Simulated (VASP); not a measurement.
Wanted: the native input for a VASP 6.6.1 run.

```yaml
Task: single point
Functional: PBE
Dispersion: D3(BJ)
Potentials_or_basis: VASP PAW PBE potentials, release 64 (B, N)
Cutoff: 520 eV
k_mesh: 12 × 12 × 1
Occupations: gaussian, width 0.02 eV
Spin: no spin polarisation
Dipole_correction: yes
Further_INCAR_settings: ALGO = Normal; EDIFF = 1e-06; NBANDS = 11; NELMDL = -8
```

The structure of BN lies in POSCAR:

```
BN
1.0
    2.3200000000      0.0000000000      0.0000000000
   -1.1600000000      2.0091789368      0.0000000000
    0.0000000000      0.0000000000     28.0000000000
B N
1 1
Direct
    0.3333333333      0.6666666667      0.5076607143
    0.6666666667      0.3333333333      0.4923392857
```

One way to write it, as run:

INCAR

```
ALGO = Normal ; DIPOL = 0.5 0.5 0.500
EDIFF = 1E-6 ; ENCUT = 520
GGA = PE ; GGA_COMPAT = False
IDIPOL = 3 ; ISIF = 2
ISMEAR = 0 ; IVDW = 12
LASPH = True ; LCHARG = True
LDIPOL = True ; LELF = True
LREAL = False ; LVACPOTAV = True
LVHAR = True ; LWAVE = False
NBANDS = 11 ; NELM = 120
NELMDL = -8 ; PREC = Accurate
SIGMA = 0.02
```

KPOINTS

```
k-points
0
Gamma
  12 12 1
```

Potentials or basis: VASP PAW PBE potentials, release 64 (B, N).

Command:

```bash
$ cat potpaw_PBE.64/B/POTCAR potpaw_PBE.64/N/POTCAR > POTCAR
$ mpirun -np 1 vasp_std > vasp.out
```

It gave:

* Largest force: 5.680 eV/Å
* Band gap on the k mesh: 1.77 eV
* Dispersion energy per atom: -0.086 eV

Run time: 40 s on 1 thread of AMD EPYC 7R13 Processor (Zen 3), with other jobs on the host, peak memory 0.22 GiB.
